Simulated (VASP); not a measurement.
# KSiH4 (P4_2/nmc) in VASP: density of states with PBE

Aim: the density of states of KSiH4 with PBE.

All numbers are computed with VASP 6.6.1; they aren't measurements. Logs are shortened: lines on timing, memory, paths and dates and some standing lists are left out, and cuts for length are marked.

**1. The cell of the first run**

The structure is tetragonal, space group P4_2/nmc (No. 137). The conventional cell has a = 4.917 Å, b = 4.917 Å, c = 6.899 Å, α = 90.00°, β = 90.00°, γ = 90.00°. K (site symmetry -4m2) has 12 H at 2.91 to 2.93 Å and 6 Si at 3.45 to 3.48 Å within 3.8 Å. Within 1.7 Å of H (site symmetry m) lie 1 Si at 1.27 Å. Si (site symmetry -4m2) has 4 H at 1.27 Å within 1.7 Å.

**2. Density of states, PBE**

Contents of POSCAR:

```
KSiH4
1.0
    4.9172870000      0.0000000000      0.0000000000
    0.0000000000      4.9172870000      0.0000000000
    0.0000000000      0.0000000000      6.8985430000
K H Si
2 8 2
Direct
    0.7500000000      0.2500000000      0.2500000000
    0.2500000000      0.7500000000      0.7500000000
    0.2500000000      0.5400000000      0.1440000000
    0.9600000000      0.2500000000      0.6440000000
    0.2500000000      0.9600000000      0.1440000000
    0.5400000000      0.2500000000      0.6440000000
    0.7500000000      0.4600000000      0.8560000000
    0.4600000000      0.7500000000      0.3560000000
    0.7500000000      0.0400000000      0.8560000000
    0.0400000000      0.7500000000      0.3560000000
    0.7500000000      0.2500000000      0.7500000000
    0.2500000000      0.7500000000      0.2500000000
```

Contents of INCAR.step1:

```
  ALGO = Normal
  EDIFF = 1E-6
  ENCUT = 520
  GGA = PE
  ISIF = 2
  ISMEAR = -1
  LASPH = T
  LCHARG = T
  LREAL = F
  LWAVE = F
  NBANDS = 29
  NELM = 80
  PREC = Accurate
  SIGMA = 0.1
```

Contents of KPOINTS.step1:

```
k-points
0
Gamma
  7 7 5
```

Contents of INCAR.step2:

```
  ALGO = Normal
  EDIFF = 1E-6
  ENCUT = 520
  GGA = PE
  ICHARG = 11
  ISIF = 2
  ISMEAR = -5
  LASPH = T
  LCHARG = F
  LORBIT = 11
  LREAL = F
  LWAVE = F
  NEDOS = 2001
  NELM = 80
  PREC = Accurate
  SIGMA = 0.1
```

Contents of KPOINTS.step2:

```
k-points
0
Gamma
  11 11 8
```

Potentials or basis: VASP PAW PBE potentials, release 64 (K_sv, H, Si).

On the command line:

```sh
cat potpaw_PBE.64/K_sv/POTCAR potpaw_PBE.64/H/POTCAR potpaw_PBE.64/Si/POTCAR > POTCAR
cp INCAR.step1 INCAR
cp KPOINTS.step1 KPOINTS
mpirun -np 1 vasp_std > vasp.out
cp INCAR.step2 INCAR
cp KPOINTS.step2 KPOINTS
mpirun -np 1 vasp_std > vasp.out
```

OUTCAR:

```text
EDIFF = 1E-6
   ENCUT = 520
   GGA = PE
   ICHARG = 11
   ISIF = 2
   ISMEAR = -5
   LASPH = T
   LORBIT = 11
   LREAL = F
   NELM = 80
   PREC = Accurate

 ion  position               nearest neighbor table
   1  0.750  0.250  0.250-  11 3.45  11 3.45  12 3.48  12 3.48  12 3.48  12 3.48
   2  0.250  0.750  0.750-  12 3.45  12 3.45  11 3.48  11 3.48  11 3.48  11 3.48
   3  0.250  0.540  0.144-  12 1.27
   4  0.960  0.250  0.644-  11 1.27
   5  0.250  0.960  0.144-  12 1.27
   6  0.540  0.250  0.644-  11 1.27
   7  0.750  0.460  0.856-  11 1.27
   8  0.460  0.750  0.356-  12 1.27
   9  0.750  0.040  0.856-  11 1.27
  10  0.040  0.750  0.356-  12 1.27
  11  0.750  0.250  0.750-   4 1.27   6 1.27   7 1.27   9 1.27   1 3.45   1 3.45   2 3.48   2 3.48
                             2 3.48   2 3.48
  12  0.250  0.750  0.250-   3 1.27   5 1.27   8 1.27  10 1.27   2 3.45   2 3.45   1 3.48   1 3.48
                             1 3.48   1 3.48

  LATTYP: Found a simple tetragonal cell.
 ALAT       =     4.9172870000
 C/A-ratio  =     1.4029164863

  Lattice vectors:

 A1 = (   4.9172870000,   0.0000000000,   0.0000000000)
 A2 = (   0.0000000000,   4.9172870000,   0.0000000000)
 A3 = (   0.0000000000,   0.0000000000,   6.8985430000)

Analysis of symmetry for initial positions (statically):
=====================================================================
 Subroutine PRICEL returns:
 Original cell was already a primitive cell.

 Routine SETGRP: Setting up the symmetry group for a
 simple tetragonal supercell.

 Subroutine GETGRP returns: Found 16 space group operations
 (whereof  2 operations were pure point group operations)
 out of a pool of 16 trial point group operations.

The static configuration has the point symmetry S_2 .
 The point group associated with its full space group is D_4h.

Analysis of symmetry for dynamics (positions and initial velocities):
=====================================================================
 Subroutine PRICEL returns:
 Original cell was already a primitive cell.

 Routine SETGRP: Setting up the symmetry group for a
 simple tetragonal supercell.

 Subroutine GETGRP returns: Found 16 space group operations
 (whereof  2 operations were pure point group operations)
 out of a pool of 16 trial point group operations.

The dynamic configuration has the point symmetry S_2 .
 The point group associated with its full space group is D_4h.

 Subroutine INISYM returns: Found 16 space group operations
 (whereof  2 operations are pure point group operations),
 and found     1 'primitive' translations

----------------------------------------------------------------------------------------

                                     Primitive cell

  volume of cell :     166.8048

  direct lattice vectors                    reciprocal lattice vectors
     4.917287000  0.000000000  0.000000000     0.203364172  0.000000000  0.000000000
     0.000000000  4.917287000  0.000000000     0.000000000  0.203364172  0.000000000
     0.000000000  0.000000000  6.898543000     0.000000000  0.000000000  0.144958146

  length of vectors
     4.917287000  4.917287000  6.898543000     0.203364172  0.203364172  0.144958146

  position of ions in fractional coordinates (direct lattice)
     0.750000000  0.250000000  0.250000000
     0.250000000  0.750000000  0.750000000
     0.250000000  0.540000000  0.144000000
     0.960000000  0.250000000  0.644000000
     0.250000000  0.960000000  0.144000000
     0.540000000  0.250000000  0.644000000
     0.750000000  0.460000000  0.856000000
     0.460000000  0.750000000  0.356000000
     0.750000000  0.040000000  0.856000000
     0.040000000  0.750000000  0.356000000
     0.750000000  0.250000000  0.750000000
     0.250000000  0.750000000  0.250000000

  ion indices of the primitive-cell ions
   primitive index   ion index
                 1           1
                 2           2
                 3           3
                 4           4
[... 31 lines left out ...]

 Subroutine IBZKPT returns following result:
 ===========================================

 Found    105 irreducible k-points:

 Following reciprocal coordinates:
            Coordinates               Weight
  0.000000  0.000000  0.000000      1.000000
  0.090909  0.000000  0.000000      4.000000
  0.181818  0.000000  0.000000      4.000000
  0.272727  0.000000  0.000000      4.000000
  0.363636  0.000000  0.000000      4.000000
  0.454545  0.000000  0.000000      4.000000
[... 16 lines left out ...]
  0.090909  0.000000  0.125000      8.000000
  0.181818  0.000000  0.125000      8.000000
 [... further k-points ...]
   k-points           NKPTS =    105   k-points in BZ     NKDIM =    105   number of bands    NBANDS=     24
   number of dos      NEDOS =   2001   number of ions     NIONS =     12
   total plane-waves  NPLWV =  86400
   dimension x,y,z NGX =    40 NGY =   40 NGZ =   54
   dimension x,y,z NGXF=    80 NGYF=   80 NGZF=  108
   ions per type =               2   8   2
   NGX,Y,Z   is equivalent  to a cutoff of  13.52, 13.52, 13.01 a.u.
   NGXF,Y,Z  is equivalent  to a cutoff of  27.05, 27.05, 26.03 a.u.
 SYSTEM =  unknown system
   PREC   = accura    normal or accurate (medium, high low for compatibility)
   ISTART =      0    job   : 0-new  1-cont  2-samecut
   ICHARG =     11    charge: 1-file 2-atom 10-const
   ISPIN  =      1    spin polarized calculation?
   LNONCOLLINEAR =      F non collinear calculations
   LSORBIT =      F    spin-orbit coupling
   LASPH  =      T    aspherical Exc in radial PAW
   ENCUT  =  520.0 eV  38.22 Ry    6.18 a.u.   9.14  9.14 12.83*2*pi/ulx,y,z
   NELM   =     80;   NELMIN=  2; NELMDL=  0     # of ELM steps
   EDIFF  = 0.1E-05   stopping-criterion for ELM
   LREAL  =      F    real-space projection
   EDIFFG = 0.1E-04   stopping-criterion for IOM
   NSW    =      0    number of steps for IOM
   IBRION =     -1    ionic relax: 0-MD 1-quasi-New 2-CG
   NFREE  =      0    steps in history (QN), initial steepest desc. (CG)
   ISIF   =      2    stress and relaxation
   ISYM   =      2    0-nonsym 1-usesym 2-fastsym
   POTIM  = 0.5000    time-step for ionic-motion
   TEBEG  =    0.0;   TEEND  =   0.0 temperature during run
   PSTRESS=    0.0 pullay stress
   NELECT =      34.0000    total number of electrons
   NUPDOWN=      -1.0000    fix difference up-down
   EMIN   =  10.00;   EMAX   =-10.00  energy-range for DOS
   EFERMI =   0.00;   METHOD = LEGACY
   ISMEAR =    -5;   SIGMA  =   0.10  broadening in eV -4-tet -1-fermi 0-gaus
   EFERMI_NEDOS =   21; number of points for ismear=-14 and -15
   IALGO  =     38    algorithm
   IMIX   =      4    mixing-type and parameters
     AMIX     =   0.40;   BMIX     =  1.00
     AMIX_MAG =   1.60;   BMIX_MAG =  1.00
  volume/ion in A,a.u.               =      13.90        93.80
  Fermi-wavevector in a.u.,A,eV,Ry     =   0.963455  1.820667 12.629559  0.928246
  Thomas-Fermi vector in A             =   2.093002
   LORBIT       =     11    0 simple, 1 ext, 2 COOP (PROOUT), +10 PAW based schemes
   GGA     = PE    functional components
   LHFCALC =     F    Hartree Fock is set to
   AEXX    =    0.0000 exact exchange contribution
   IVDW    =     0    specifies the selected vdW correction
   LEPSILON=     F    determine dielectric tensor
   LRPA    =     F    only Hartree local field effects (RPA)
 non-spin polarized calculation
 Fermi weights with tetrahedron method with Bloechl corrections
  energy-cutoff  :      520.00
  volume of cell :      166.80
 maximum number of plane-waves:      4520
 NGX is ok and might be reduce to    40

 number of electron      34.0000000 magnetization

 Free energy of the ion-electron system (eV)
  ---------------------------------------------------
  ext. energy  EPLUGINS =         0.00000000
  ---------------------------------------------------
  free energy    TOTEN  =       -32.67544452 eV

  energy without entropy =      -32.67544452  energy(sigma->0) =      -32.67544452

 E-fermi :   3.3742     XC(G=0):  -7.6459

 val. band max:        3.3799758619   @ k =   0.2727   0.0000   0.1250
 cond. band min:       3.3365008036   @ k =   0.0000   0.0000   0.0000
 fundamental gap:     -0.0434750584
 Fermi energy:         3.3741912392

 k-point     1 :       0.0000    0.0000    0.0000
  band No.  band energies     occupation
      1     -29.4367      2.00000
      2     -29.4328      2.00000
      3     -13.0097      2.00000
      4     -12.9641      2.00000
      5     -12.9641      2.00000
      6     -12.9364      2.00000
[... 637 lines left out ...]
     23       5.8630      0.00000
     24       5.8720      0.00000

 [... further k-points ...]

------------------------ aborting loop because EDIFF is reached ----------------------------------------

  FORCE on cell =-STRESS in cart. coord.  units (eV):
  Direction    XX          YY          ZZ          XY          YZ          ZX
  --------------------------------------------------------------------------------------
  -------------------------------------------------------------------------------------
  Total       23.8393287     23.8393287     24.9184046      0.0000000      0.0000000      0.0000000
  in kB      228.9792432    228.9792432    239.3438798      0.0000000      0.0000000      0.0000000
  external PRESSURE =     232.4341220 kB  Pullay stress =       0.0000000 kB

 VOLUME and BASIS-vectors are now :
 -----------------------------------------------------------------------------
  energy-cutoff  :      520.00
  volume of cell :      166.80
      direct lattice vectors                 reciprocal lattice vectors
     4.917287000  0.000000000  0.000000000     0.203364172  0.000000000  0.000000000
     0.000000000  4.917287000  0.000000000     0.000000000  0.203364172  0.000000000
     0.000000000  0.000000000  6.898543000     0.000000000  0.000000000  0.144958146

 POSITION                                       TOTAL-FORCE (eV/Angst)
 -----------------------------------------------------------------------------------
      3.68797      1.22932      1.72464         0.000000     -0.000000     -0.000000
      1.22932      3.68797      5.17391         0.000000     -0.000000     -0.000000
      1.22932      2.65533      0.99339         0.000000     -5.810656     -4.194891
      4.72060      1.22932      4.44266         5.810656     -0.000000     -4.194891
      1.22932      4.72060      0.99339         0.000000      5.810656     -4.194891
      2.65533      1.22932      4.44266        -5.810656     -0.000000     -4.194891
      3.68797      2.26195      5.90515         0.000000      5.810656      4.194891
      2.26195      3.68797      2.45588         5.810656     -0.000000      4.194891
      3.68797      0.19669      5.90515         0.000000     -5.810656      4.194891
      0.19669      3.68797      2.45588        -5.810656     -0.000000      4.194891
      3.68797      1.22932      5.17391         0.000000     -0.000000     -0.000000
      1.22932      3.68797      1.72464         0.000000     -0.000000     -0.000000
 -----------------------------------------------------------------------------------
    total drift:                                0.000000      0.000000      0.000000

  FREE ENERGIE OF THE ION-ELECTRON SYSTEM (eV)
  ---------------------------------------------------
  free  energy   TOTEN  =       -32.6754445171 eV

  energy  without entropy=      -32.6754445171  energy(sigma->0) =      -32.67544452

 total charge

# of ion       s       p       d       tot
------------------------------------------
    1        1.955   5.567   0.058   7.580
    2        1.955   5.567   0.058   7.580
    3        0.692   0.027   0.000   0.719
    4        0.692   0.027   0.000   0.719
    5        0.692   0.027   0.000   0.719
    6        0.692   0.027   0.000   0.719
    7        0.692   0.027   0.000   0.719
    8        0.692   0.027   0.000   0.719
    9        0.692   0.027   0.000   0.719
   10        0.692   0.027   0.000   0.719
   11        0.813   1.379   0.000   2.192
   12        0.813   1.379   0.000   2.192
--------------------------------------------------
tot         11.069  14.112   0.116  25.297
```

It took 6.4 min on 1 thread of Intel Xeon Platinum 8175M at 2.50GHz (Skylake/Cascade Lake), shared host; peak memory 0.53 GiB.

What came out:

| Quantity | Value |
| --- | --- |
| Valence electrons inside the program's atomic spheres | K 7.58; H 0.72; Si 2.19 |

Levels at points of the mesh, in eV from the Fermi level:
| k point | band 15 | band 16 | band 17 | band 18 | band 19 | band 20 |
| --- | --- | --- | --- | --- | --- | --- |
| (0.00, 0.00, 0.00) | -7.39 | -7.39 | -0.57 | -0.04 | 0.43 | 0.65 |
| (0.00, 0.00, 0.50) | -7.42 | -7.42 | -0.52 | -0.52 | 1.15 | 1.15 |

Caveat: tetrahedron occupations give inexact forces and stress in metals.
